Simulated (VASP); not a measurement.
Sc:

```
Sc
1.0
     3.29122    0.00000    0.00000
    -1.64561    2.85028    0.00000
     0.00000    0.00000    5.33257
Sc
2
Direct
  0.33333 0.66667 0.25000
  0.66667 0.33333 0.75000
```

| Quantity | Value |
| --- | --- |
| Program | VASP 6.6.1 |
| Task | relaxation of cell and atoms |
| Functional | r2SCAN |
| Potentials or basis | VASP PAW PBE potentials, release 64 (Sc_sv) |
| Cutoff | 600 eV |
| k mesh | 12 × 12 × 8 |
| Occupations | gaussian, width 0.1 eV |
| Spin | no spin polarisation |

At the start: pressure 0.2 GPa; volume 25.01 Å³/atom.

How do energy, volume and symmetry change on relaxing?

Over 9 steps the energy falls by 5.7 meV/atom; space group P6_3/mmc (No. 194, to 0.1 Å) before and after.

Step by step:
| step | energy change (eV) | largest force (eV/Å) | pressure (GPa) | volume (Å³) |
| --- | --- | --- | --- | --- |
| 1 | 0.0000 | 0.0000 | 0.16 | 50.02 |
| 2 | -0.0088 | 0.0000 | -0.14 | 50.20 |
| 3 | -0.0110 | 0.0000 | -0.36 | 50.33 |
| 4 | -0.0110 | 0.0000 | -0.34 | 50.32 |
| 5 | -0.0114 | 0.0000 | 0.12 | 49.89 |
| 6 | -0.0114 | 0.0000 | 0.02 | 50.00 |
| 7 | -0.0114 | 0.0000 | -0.01 | 50.01 |
| 8 | -0.0114 | 0.0000 | -0.02 | 50.01 |
| 9 | -0.0114 | 0.0000 | 0.00 | 50.00 |

Final structure:
```
CELL_PARAMETERS angstrom
3.33344 0.00000 0.00000
-1.66672 2.88685 0.00000
0.00000 0.00000 5.19623
ATOMIC_POSITIONS crystal
Sc 0.33333 0.66667 0.25000
Sc 0.66667 0.33333 0.75000
```

Caveat: the PAW data sets were made with another functional, which shifts forces and pressure a little.

The r2SCAN cell relaxation behind this (2 atoms in its input) took 18 min on one MPI rank of AMD EPYC 9R45 (Zen 5). The command was `mpirun -np 1 vasp_std > vasp.out`. The host was shared with other jobs.
